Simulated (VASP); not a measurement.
# BaF2 (Fm-3m) in VASP: a series of runs

Aim: see how the results for BaF2 move with the level of theory and the settings. Levels: PBEsol+D3(BJ), PBEsol+D4. Tasks: single point.

Everything below comes from runs of VASP 6.6.1. Logs are shortened: lines on timing, memory, paths and dates and some standing lists are left out, and cuts for length are marked.

## (1) The cell of the first run

The structure is cubic, space group Fm-3m (No. 225). The conventional cell has a = 6.096 Å, b = 6.096 Å, c = 6.096 Å, α = 90.00°, β = 90.00°, γ = 90.00°. Ba (site symmetry m-3m) has 8 F at 2.64 Å within 3.5 Å. Within 3.5 Å of F (site symmetry -43m) lie 4 Ba at 2.64 Å and 6 F at 3.05 Å.

## (2) Single point, PBEsol+D3(BJ)

Input file INCAR:

```
PREC = Accurate
ENCUT = 600
EDIFF = 1E-6
ISMEAR = -1
SIGMA = 0.05
LREAL = False
LASPH = True
NELM = 120
ALGO = Normal
ISIF = 2
LWAVE = False
LCHARG = False
GGA = PS
IVDW = 12
NBANDS = 19
GGA_COMPAT = False
```

Input file KPOINTS:

```
Automatic mesh
0
Gamma
  8 8 8
```

Input file POSCAR:

```
BaF2
1.0
    0.0000000000      3.0477929227      3.0477929227
    3.0477929227      0.0000000000      3.0477929227
    3.0477929227      3.0477929227      0.0000000000
Ba F
1 2
Direct
    0.0000000000      0.0000000000      0.0000000000
    0.7500000000      0.7500000000      0.7500000000
    0.2500000000      0.2500000000      0.2500000000
```

Potentials or basis: VASP PAW PBE potentials, release 64 (Ba_sv, F).

Command:

```sh
$ cat potpaw_PBE.64/Ba_sv/POTCAR potpaw_PBE.64/F/POTCAR > POTCAR
$ mpirun -np 1 vasp_std > vasp.out
```

OUTCAR:

```text
PREC = Accurate
   ENCUT = 600
   EDIFF = 1E-6
   ISMEAR = -1
   LREAL = False
   LASPH = True
   NELM = 120
   ISIF = 2
   GGA = PS
   IVDW = 12
 IVDW          = 12

 ion  position               nearest neighbor table
   1  0.000  0.000  0.000-   2 2.64   3 2.64   2 2.64   2 2.64   2 2.64   3 2.64   3 2.64   3 2.64

   2  0.750  0.750  0.750-   1 2.64   1 2.64   1 2.64   1 2.64
   3  0.250  0.250  0.250-   1 2.64   1 2.64   1 2.64   1 2.64

  LATTYP: Found a face centered cubic cell.
 ALAT       =     6.0955858454

  Lattice vectors:

 A1 = (   0.0000000000,   3.0477929227,   3.0477929227)
 A2 = (   3.0477929227,   0.0000000000,   3.0477929227)
 A3 = (   3.0477929227,   3.0477929227,   0.0000000000)

Analysis of symmetry for initial positions (statically):
=====================================================================
 Subroutine PRICEL returns:
 Original cell was already a primitive cell.

 Routine SETGRP: Setting up the symmetry group for a
 face centered cubic supercell.

 Subroutine GETGRP returns: Found 48 space group operations
 (whereof 48 operations were pure point group operations)
 out of a pool of 48 trial point group operations.

The static configuration has the point symmetry O_h .

Analysis of symmetry for dynamics (positions and initial velocities):
=====================================================================
 Subroutine PRICEL returns:
 Original cell was already a primitive cell.

 Routine SETGRP: Setting up the symmetry group for a
 face centered cubic supercell.

 Subroutine GETGRP returns: Found 48 space group operations
 (whereof 48 operations were pure point group operations)
 out of a pool of 48 trial point group operations.

The dynamic configuration has the point symmetry O_h .

 Subroutine INISYM returns: Found 48 space group operations
 (whereof 48 operations are pure point group operations),
 and found     1 'primitive' translations

----------------------------------------------------------------------------------------

                                     Primitive cell

  volume of cell :      56.6222

  direct lattice vectors                    reciprocal lattice vectors
     0.000000000  3.047792923  3.047792923    -0.164053140  0.164053140  0.164053140
     3.047792923  0.000000000  3.047792923     0.164053140 -0.164053140  0.164053140
     3.047792923  3.047792923  0.000000000     0.164053140  0.164053140 -0.164053140

  length of vectors
     4.310230087  4.310230087  4.310230087     0.284148374  0.284148374  0.284148374

  position of ions in fractional coordinates (direct lattice)
     0.000000000  0.000000000  0.000000000
     0.750000000  0.750000000  0.750000000
     0.250000000  0.250000000  0.250000000

  ion indices of the primitive-cell ions
   primitive index   ion index
                 1           1
                 2           2
                 3           3

----------------------------------------------------------------------------------------

 KPOINTS: Automatic mesh

Automatic generation of k-mesh.
 Grid dimensions read from file:
 generate k-points for:    8    8    8

 Generating k-lattice:

  Cartesian coordinates                     Fractional coordinates (reciprocal lattice)
    -0.020506643  0.020506643  0.020506643     0.125000000  0.000000000  0.000000000
     0.020506643 -0.020506643  0.020506643     0.000000000  0.125000000  0.000000000
     0.020506643  0.020506643 -0.020506643     0.000000000  0.000000000  0.125000000

  Length of vectors
     0.035518547  0.035518547  0.035518547

  Shift w.r.t. Gamma in fractional coordinates (k-lattice)
     0.000000000  0.000000000  0.000000000

 Subroutine IBZKPT returns following result:
 ===========================================

 Found     29 irreducible k-points:

 Following reciprocal coordinates:
            Coordinates               Weight
  0.000000  0.000000  0.000000      1.000000
  0.125000  0.000000  0.000000      8.000000
  0.250000  0.000000  0.000000      8.000000
  0.375000  0.000000  0.000000      8.000000
  0.500000  0.000000  0.000000      4.000000
  0.125000  0.125000  0.000000      6.000000
[... 16 lines left out ...]
  0.500000  0.250000  0.125000     48.000000
 -0.375000  0.250000  0.125000     24.000000
 [... further k-points ...]
   k-points           NKPTS =     29   k-points in BZ     NKDIM =     29   number of bands    NBANDS=     19
   number of dos      NEDOS =    301   number of ions     NIONS =      3
   total plane-waves  NPLWV =  46656
   dimension x,y,z NGX =    36 NGY =   36 NGZ =   36
   dimension x,y,z NGXF=    72 NGYF=   72 NGZF=   72
   ions per type =               1   2
   NGX,Y,Z   is equivalent  to a cutoff of  13.89, 13.89, 13.89 a.u.
   NGXF,Y,Z  is equivalent  to a cutoff of  27.77, 27.77, 27.77 a.u.
 SYSTEM =  unknown system
   PREC   = accura    normal or accurate (medium, high low for compatibility)
   ISTART =      0    job   : 0-new  1-cont  2-samecut
   ICHARG =      2    charge: 1-file 2-atom 10-const
   ISPIN  =      1    spin polarized calculation?
   LNONCOLLINEAR =      F non collinear calculations
   LSORBIT =      F    spin-orbit coupling
   LASPH  =      T    aspherical Exc in radial PAW
   ENCUT  =  600.0 eV  44.10 Ry    6.64 a.u.   8.61  8.61  8.61*2*pi/ulx,y,z
   NELM   =    120;   NELMIN=  2; NELMDL= -5     # of ELM steps
   EDIFF  = 0.1E-05   stopping-criterion for ELM
   LREAL  =      F    real-space projection
   EDIFFG = 0.1E-04   stopping-criterion for IOM
   NSW    =      0    number of steps for IOM
   IBRION =     -1    ionic relax: 0-MD 1-quasi-New 2-CG
   NFREE  =      0    steps in history (QN), initial steepest desc. (CG)
   ISIF   =      2    stress and relaxation
   ISYM   =      2    0-nonsym 1-usesym 2-fastsym
   POTIM  = 0.5000    time-step for ionic-motion
   TEBEG  =    0.0;   TEEND  =   0.0 temperature during run
   PSTRESS=    0.0 pullay stress
   NELECT =      24.0000    total number of electrons
   NUPDOWN=      -1.0000    fix difference up-down
   EMIN   =  10.00;   EMAX   =-10.00  energy-range for DOS
   EFERMI =   0.00;   METHOD = LEGACY
   ISMEAR =    -1;   SIGMA  =   0.05  broadening in eV -4-tet -1-fermi 0-gaus
   EFERMI_NEDOS =   21; number of points for ismear=-14 and -15
   IALGO  =     38    algorithm
   IMIX   =      4    mixing-type and parameters
     AMIX     =   0.40;   BMIX     =  1.00
     AMIX_MAG =   1.60;   BMIX_MAG =  1.00
  volume/ion in A,a.u.               =      18.87       127.37
  Fermi-wavevector in a.u.,A,eV,Ry     =   1.229749  2.323889 20.575852  1.512282
  Thomas-Fermi vector in A             =   2.364624
   LORBIT       =      0    0 simple, 1 ext, 2 COOP (PROOUT), +10 PAW based schemes
   GGA     = PS    functional components
   LHFCALC =     F    Hartree Fock is set to
   AEXX    =    0.0000 exact exchange contribution
   IVDW    =    12    specifies the selected vdW correction
   LEPSILON=     F    determine dielectric tensor
   LRPA    =     F    only Hartree local field effects (RPA)
 non-spin polarized calculation
  energy-cutoff  :      600.00
  volume of cell :       56.62
 maximum number of plane-waves:      1917
 NGX is ok and might be reduce to    36
   NGX = 17   NGY = 17   NGZ = 17

 number of electron      23.9999988 magnetization

 Free energy of the ion-electron system (eV)
  ---------------------------------------------------
  ext. energy  EPLUGINS =         0.00000000
  ---------------------------------------------------
  free energy    TOTEN  =       -17.62288062 eV

  energy without entropy =      -17.62288062  energy(sigma->0) =      -17.62288062

 E-fermi :  -0.7795     XC(G=0):  -9.1591

 val. band max:       -1.9694218939   @ k =  -0.2500   0.2500   0.0000
 cond. band min:       4.8621726435   @ k =   0.0000   0.0000   0.0000
 fundamental gap:      6.8315945374
 Fermi energy:        -0.7795489399

 k-point     1 :       0.0000    0.0000    0.0000
  band No.  band energies     occupation
      1     -24.9453      2.00000
      2     -20.8697      2.00000
      3     -20.7459      2.00000
      4      -9.6887      2.00000
      5      -9.6887      2.00000
      6      -9.6887      2.00000
[... 11 lines left out ...]
     18       9.7597      0.00000
     19      13.6898      0.00000

 k-point     2 :       0.1250    0.0000    0.0000
  band No.  band energies     occupation
      1     -24.9065      2.00000
      2     -20.8877      2.00000
      3     -20.7958      2.00000
      4      -9.7245      2.00000
      5      -9.7199      2.00000
      6      -9.7199      2.00000
[... 11 lines left out ...]
     18       9.7706      0.00000
     19      13.0071      0.00000

 k-point     3 :       0.2500    0.0000    0.0000
  band No.  band energies     occupation
      1     -24.8082      2.00000
      2     -20.9666      2.00000
      3     -20.8861      2.00000
      4      -9.7998      2.00000
      5      -9.7928      2.00000
      6      -9.7928      2.00000
[... 11 lines left out ...]
     18       9.8142      0.00000
     19      11.9960      0.00000

 k-point     4 :       0.3750    0.0000    0.0000
  band No.  band energies     occupation
      1     -24.7024      2.00000
      2     -21.1011      2.00000
      3     -20.9286      2.00000
      4      -9.8623      2.00000
      5      -9.8623      2.00000
      6      -9.8617      2.00000
[... 407 lines left out ...]
     18      10.1764      0.00000
     19      12.6605      0.00000

 k-point    23 :       0.5000    0.2500    0.1250
  band No.  band energies     occupation
      1     -24.6429      2.00000
      2     -21.1060      2.00000
      3     -21.0212      2.00000
      4     -10.0199      2.00000
      5      -9.9251      2.00000
      6      -9.7593      2.00000
[... 11 lines left out ...]
     18      10.6512      0.00000
     19      12.3989      0.00000

 k-point    24 :      -0.3750    0.2500    0.1250
  band No.  band energies     occupation
      1     -24.6046      2.00000
      2     -21.1503      2.00000
      3     -21.0392      2.00000
      4     -10.0523      2.00000
      5      -9.8594      2.00000
      6      -9.8569      2.00000
[... 11 lines left out ...]
     18      10.9065      0.00000
     19      12.3570      0.00000

 [... further k-points ...]

------------------------ aborting loop because EDIFF is reached ----------------------------------------

 Edisp (eV)   -0.45275

 E8    (eV) :    -0.3261

  FORCE on cell =-STRESS in cart. coord.  units (eV):
  Direction    XX          YY          ZZ          XY          YZ          ZX
  --------------------------------------------------------------------------------------
  -------------------------------------------------------------------------------------
  Total       0.46778     0.46778     0.46778    -0.00000    -0.00000     0.00000
  in kB      13.23616    13.23616    13.23616    -0.00000    -0.00000     0.00000
  external pressure =       13.24 kB  Pullay stress =        0.00 kB

 VOLUME and BASIS-vectors are now :
 -----------------------------------------------------------------------------
  energy-cutoff  :      600.00
  volume of cell :       56.62
      direct lattice vectors                 reciprocal lattice vectors
     0.000000000  3.047792923  3.047792923    -0.164053140  0.164053140  0.164053140
     3.047792923  0.000000000  3.047792923     0.164053140 -0.164053140  0.164053140
     3.047792923  3.047792923  0.000000000     0.164053140  0.164053140 -0.164053140

 POSITION                                       TOTAL-FORCE (eV/Angst)
 -----------------------------------------------------------------------------------
      0.00000      0.00000      0.00000        -0.000000     -0.000000     -0.000000
      4.57169      4.57169      4.57169        -0.000000     -0.000000     -0.000000
      1.52390      1.52390      1.52390         0.000000      0.000000      0.000000
 -----------------------------------------------------------------------------------
    total drift:                                0.000000      0.000000      0.000000

  FREE ENERGIE OF THE ION-ELECTRON SYSTEM (eV)
  ---------------------------------------------------
  free  energy   TOTEN  =       -18.0756320545 eV

  energy  without entropy=      -18.0756320545  energy(sigma->0) =      -18.07563205
```

Run time: 55 s. Hardware: 1 thread of Intel Xeon 8259CL, shared host; peak memory 0.23 GiB.

What came out:

| Property | Result |
| --- | --- |
| Free energy | -18.0756 eV |
| Pressure | 1.3 GPa |
| Band gap on the k mesh | 6.83 eV (least direct gap 6.95 eV) |
| Dispersion energy per atom | -0.151 eV |

Caveat: the PAW data sets were made with another functional, which shifts forces and pressure a little; spin-orbit coupling is left out, which moves the levels of the heavy elements. A k mesh can miss the band edges.

## (3) Single point, PBEsol+D4

This run uses another cell than the first one, of 19.08 Å³/atom.

Input file INCAR:

```
SYSTEM = BaF2
PREC     = Accurate       ! precision mode
ENCUT    = 600            ! plane-wave cutoff, eV
EDIFF    = 1E-6           ! SCF threshold, eV
ISMEAR   = -1             ! smearing method
SIGMA    = 0.05           ! smearing width, eV
LREAL    = .False.        ! projectors in reciprocal space
LASPH    = .True.         ! aspherical terms in the spheres
NELM     = 120            ! most SCF steps
ALGO     = Normal         ! electronic algorithm
ISIF     = 2              ! what is computed and relaxed
LWAVE    = .False.        ! write WAVECAR
LCHARG   = .False.        ! write CHGCAR
GGA      = PS             ! functional
IVDW     = 13             ! dispersion correction
NBANDS   = 19             ! bands
GGA_COMPAT= .False.
```

Input file KPOINTS:

```
regular mesh
0
Gamma
  8 8 8
  0 0 0
```

Input file POSCAR:

```
BaF2
1.0
    0.0000000000      3.0587095228      3.0587095228
    3.0587095228      0.0000000000      3.0587095228
    3.0587095228      3.0587095228      0.0000000000
Ba F
1 2
Direct
    0.0000000000      0.0000000000      0.0000000000
    0.7500000000      0.7500000000      0.7500000000
    0.2500000000      0.2500000000      0.2500000000
```

Potentials or basis: VASP PAW PBE potentials, release 64 (Ba_sv, F).

Command:

```sh
$ cat potpaw_PBE.64/Ba_sv/POTCAR potpaw_PBE.64/F/POTCAR > POTCAR
$ mpirun -np 1 vasp_std > vasp.out
```

OUTCAR:

```text
SYSTEM = BaF2
   PREC = Accurate
   ENCUT = 600
   EDIFF = 1E-6
   ISMEAR = -1
   LREAL = .False.
   LASPH = .True.
   NELM = 120
   ISIF = 2
   GGA = PS
   IVDW = 13

 ion  position               nearest neighbor table
   1  0.000  0.000  0.000-   2 2.65   2 2.65   2 2.65   2 2.65   3 2.65   3 2.65   3 2.65   3 2.65

   2  0.750  0.750  0.750-   1 2.65   1 2.65   1 2.65   1 2.65
   3  0.250  0.250  0.250-   1 2.65   1 2.65   1 2.65   1 2.65

  LATTYP: Found a face centered cubic cell.
 ALAT       =     6.1174190456

  Lattice vectors:

[... 719 lines left out ...]

  Edisp (eV):   -0.21520

  FORCE on cell =-STRESS in cart. coord.  units (eV):
  Direction    XX          YY          ZZ          XY          YZ          ZX
  --------------------------------------------------------------------------------------
  -------------------------------------------------------------------------------------
  Total       0.44908     0.44908     0.44908    -0.00000    -0.00000    -0.00000
  in kB      12.57164    12.57164    12.57164    -0.00000    -0.00000    -0.00000
  external pressure =       12.57 kB  Pullay stress =        0.00 kB

 VOLUME and BASIS-vectors are now :
 -----------------------------------------------------------------------------
  energy-cutoff  :      600.00
  volume of cell :       57.23
      direct lattice vectors                 reciprocal lattice vectors
     0.000000000  3.058709523  3.058709523    -0.163467631  0.163467631  0.163467631
     3.058709523  0.000000000  3.058709523     0.163467631 -0.163467631  0.163467631
     3.058709523  3.058709523  0.000000000     0.163467631  0.163467631 -0.163467631

 POSITION                                       TOTAL-FORCE (eV/Angst)
 -----------------------------------------------------------------------------------
      0.00000      0.00000      0.00000         0.000000     -0.000000      0.000000
      4.58806      4.58806      4.58806        -0.000000     -0.000000      0.000000
      1.52935      1.52935      1.52935         0.000000      0.000000     -0.000000
 -----------------------------------------------------------------------------------
    total drift:                                0.000000      0.000000      0.000000

  FREE ENERGIE OF THE ION-ELECTRON SYSTEM (eV)
  ---------------------------------------------------
  free  energy   TOTEN  =       -17.8478459676 eV

  energy  without entropy=      -17.8478459675  energy(sigma->0) =      -17.84784597
```

stdout:

```text
POSCAR found type information on POSCAR BaF
 POSCAR found :  2 types and       3 ions
 scaLAPACK will be used
 -----------------------------------------------------------------------------
|                                                                             |
|                                                                             |
|     You enforced a specific xc type in the INCAR file but a different       |
|     I HOPE YOU KNOW WHAT YOU ARE DOING!                                     |
|                                                                             |
 -----------------------------------------------------------------------------

 LDA part: xc-table for (Slater+PW92), standard interpolation
 POSCAR, INCAR and KPOINTS ok, starting setup
 FFT: planning ... GRIDC
 FFT: planning ... GRID_SOFT
 FFT: planning ... GRID
 WAVECAR not read
 entering main loop
```

Run time: 55 s. Hardware: 1 thread of Intel Xeon 8259CL, shared host; peak memory 0.22 GiB.

Results:

| Property | Result |
| --- | --- |
| Free energy | -17.8478 eV |
| Pressure | 1.3 GPa |
| Band gap on the k mesh | 6.79 eV (least direct gap 6.90 eV) |
| Dispersion energy per atom | -0.072 eV |

Caveat: the PAW data sets were made with another functional, which shifts forces and pressure a little; spin-orbit coupling is left out, which moves the levels of the heavy elements. A k mesh can miss the band edges.
